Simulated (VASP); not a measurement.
The system is MgS.

```xyz
8
Lattice="-0.0032 -0.0741 4.0528 6.9291 -0.0779 -0.0055 -0.0779 6.8446 -0.1248" Properties=species:S:1:pos:R:3 pbc="T T T"
Mg    4.6219    4.4702    3.9281
Mg    5.7500    1.0866    2.0585
Mg    2.2852    2.2357    0.0183
Mg    1.0709    5.6103    1.8859
S     5.6442    5.5023    1.9478
S     4.7099    2.0588   -0.0440
S     1.2624    1.1717    1.9135
S     2.0507    4.7088   -0.0710
```

| Quantity | Value |
| --- | --- |
| Program | VASP 6.6.1 |
| Task | relaxation of cell and atoms |
| Functional | PBE |
| Potentials or basis | VASP PAW PBE potentials, release 64 (Mg, S) |
| Cutoff | 600 eV |
| k mesh | 4 × 2 × 2 |
| Occupations | gaussian, width 0.1 eV |
| Spin | no spin polarisation |

At the start: pressure 0.7 GPa; volume 24.02 Å³/atom.

How do energy, volume and symmetry change on relaxing?

Over 12 steps the energy falls by 28.5 meV/atom and the volume is 24.07 Å³/atom (+0.2 %); space group P1 (No. 1, to 0.1 Å) before, P4_2/mnm (No. 136, to 0.1 Å).

Step by step:
| step | energy change (eV) | largest force (eV/Å) | pressure (GPa) | volume (Å³) |
| --- | --- | --- | --- | --- |
| 1 | 0.0000 | 1.1740 | 0.65 | 192.12 |
| 2 | -0.1706 | 0.4028 | -0.49 | 194.82 |
| 3 | -0.1820 | 0.3305 | -0.77 | 195.74 |
| 4 | -0.2095 | 0.1251 | 0.04 | 192.62 |
| 5 | -0.2112 | 0.1255 | 0.31 | 191.65 |
| 6 | -0.2196 | 0.0970 | 0.09 | 192.40 |
| 7 | -0.2220 | 0.1452 | -0.10 | 193.04 |
| 8 | -0.2261 | 0.0809 | -0.06 | 192.85 |
| 9 | -0.2270 | 0.0599 | -0.04 | 192.71 |
| 10 | -0.2280 | 0.0313 | 0.04 | 192.37 |
| 11 | -0.2280 | 0.0292 | 0.03 | 192.40 |
| 12 | -0.2283 | 0.0161 | -0.02 | 192.56 |

Final structure:
```
Mg S
1.0
     0.00134   -0.00299    4.07996
     6.87945    0.00232    0.00109
     0.00309    6.86039   -0.00264
Mg S
4 4
Cartesian
  4.6310 4.6252 0.0046
  5.6935 1.1943 2.0557
  2.2544 2.2339 4.0696
  1.1891 5.6650 2.0274
  5.5895 5.5737 2.0438
  4.7329 2.1438 0.0156
  1.2932 1.2863 2.0303
  2.1518 4.7167 4.0666
```

Caveat: the k points lie up to 0.46 Å⁻¹ apart in the final cell.

Time and hardware: the PBE cell relaxation behind this (8 atoms in its input) needed 6.2 min on one MPI rank of Intel Xeon Platinum 8259CL (Skylake/Cascade Lake). Launch command: `mpirun -np 1 vasp_std > vasp.out`. The host was shared with other jobs, which can slow a run.
